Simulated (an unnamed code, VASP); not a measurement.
**One calculation of SrTe, two programs**

File INCAR:

```
SYSTEM = SrTe
PREC     = Accurate       ! precision mode
ENCUT    = 500            ! plane-wave cutoff, eV
EDIFF    = 1E-6           ! SCF threshold, eV
ISMEAR   = 0              ! smearing method
SIGMA    = 0.1            ! smearing width, eV
LREAL    = .FALSE.        ! projectors in reciprocal space
LASPH    = .TRUE.         ! aspherical terms in the spheres
NELM     = 120            ! most SCF steps
ALGO     = Normal         ! electronic algorithm
ISIF     = 2              ! what is computed and relaxed
LWAVE    = .FALSE.        ! write WAVECAR
LCHARG   = .FALSE.        ! write CHGCAR
GGA      = PE             ! functional
NBANDS   = 15             ! bands
GGA_COMPAT= .FALSE.
```

Contents of KPOINTS:

```
regular mesh
0
G
  4 4 4
  0 0 0
```

Contents of POSCAR:

```
SrTe
1.0
    0.0000000000      3.5657713042      3.5657713042
    3.5657713042      0.0000000000      3.5657713042
    3.5657713042      3.5657713042      0.0000000000
Sr Te
1 1
Direct
    0.0000000000      0.0000000000      0.0000000000
    0.7500000000      0.7500000000      0.7500000000
```

Input for the unnamed code:

```yaml
crystal:
  lattice:
    - [0.0, 3.5657713042, 3.5657713042]
    - [3.5657713042, 0.0, 3.5657713042]
    - [3.5657713042, 3.5657713042, 0.0]
  atoms:
    - { symbol: Sr, position: [0.0, 0.0, 0.0] }
    - { symbol: Te, position: [0.75, 0.75, 0.75] }
basis:
  ecutwfc: 420
kpoints:
  mp_grid: { grid: [4, 4, 4] }
hamiltonian:
  xc: pbe
scf:
  occupations: { method: gaussian, width: 0.1 }
output:
  forces: true
  stress: true
  eigenvalues: true
```

Alike in both runs: task single point; functional PBE; k mesh 4 × 4 × 4; occupations gaussian, width 0.1 eV; no spin polarisation.

|  | VASP | unnamed code |
| --- | --- | --- |
| version | VASP 6.6.1 | unnamed code |
| potentials or method | VASP PAW PBE potentials, release 64 (Sr_sv, Te), cutoff 500 eV | scalar-relativistic, plane waves, PAW |
| valence electrons in the cell | 16 | 26 |

```tsv
	VASP	unnamed code	unnamed code less VASP
gap on the k mesh at the Fermi level (eV)	3.04	3.04	-0.003
least direct gap on the mesh (eV)	3.06	3.07	+0.012
pressure (GPa)	4.0	3.9	-0.09
```

The functional is the same, so the differences come from potentials, cutoffs and numerics. VASP's potentials hold 16 valence electrons a cell and the unnamed code's 26, so a difference there can come from the potentials and not from the codes.

Neither program's run includes spin-orbit coupling.

Time and hardware:

- unnamed code: 2.8 s of wall time on 1 thread (processor not recorded), started by `dft run input.yaml --threads 1 --pin off --max-ram 1331MiB --backend cpu --events-out ev --progress --plain --runs-dir out`.

Each time is that of a single run on a shared host, so it is rough. A time includes anything else that the run computed. The unnamed code was a development build. These times show the scale of the cost.
